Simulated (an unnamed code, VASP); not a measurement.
# Two plane-wave programs on SnO

```
CELL_PARAMETERS angstrom
3.80200 0.00000 0.00000
0.00000 3.80200 0.00000
0.00000 0.00000 4.83600
ATOMIC_POSITIONS crystal
Sn 0.00000 0.54497 0.25995
Sn 0.50000 0.04497 0.78295
O 0.00000 0.00000 0.00000
O 0.50000 0.50000 0.00000
```

Change from the starting cell: all Sn atoms moved -0.200 Å, as atom 1 towards its neighbour atom 3 (O) at 2.224 Å.

Alike in both runs: task single point; functional PBEsol; k mesh 12 × 12 × 10; occupations gaussian, width 0.15 eV; no spin polarisation.

|  | VASP | unnamed code |
| --- | --- | --- |
| version | VASP 6.6.1 | unnamed code |
| potentials or method | VASP PAW PBE potentials, release 64 (Sn_d, O) | scalar-relativistic, plane waves, PAW |
| plane-wave cutoff (eV) | 520 | 420 |
| valence electrons in the cell | 40 | 40 |

VASP gave:

```
gap on the k mesh at the Fermi level (eV)                     : none
pressure (GPa)                                                : 1.9
traceless stress, the component that is largest in VASP (GPa) : 2.26
rms of the force components (eV/Å)                            : 0.724
```

Problem. Which values does the unnamed code return?

Solution. gap on the k mesh at the Fermi level (eV): none; pressure (GPa): 1.7; traceless stress, the component that is largest in VASP (GPa): 2.25; rms of the force components (eV/Å): 0.704.

VASP's potentials were made for PBE, not for PBEsol. Atom by atom the forces differ by 0.037 eV/Å (rms over components). A gap of «none» marks a metal or a gap that the smearing closes.
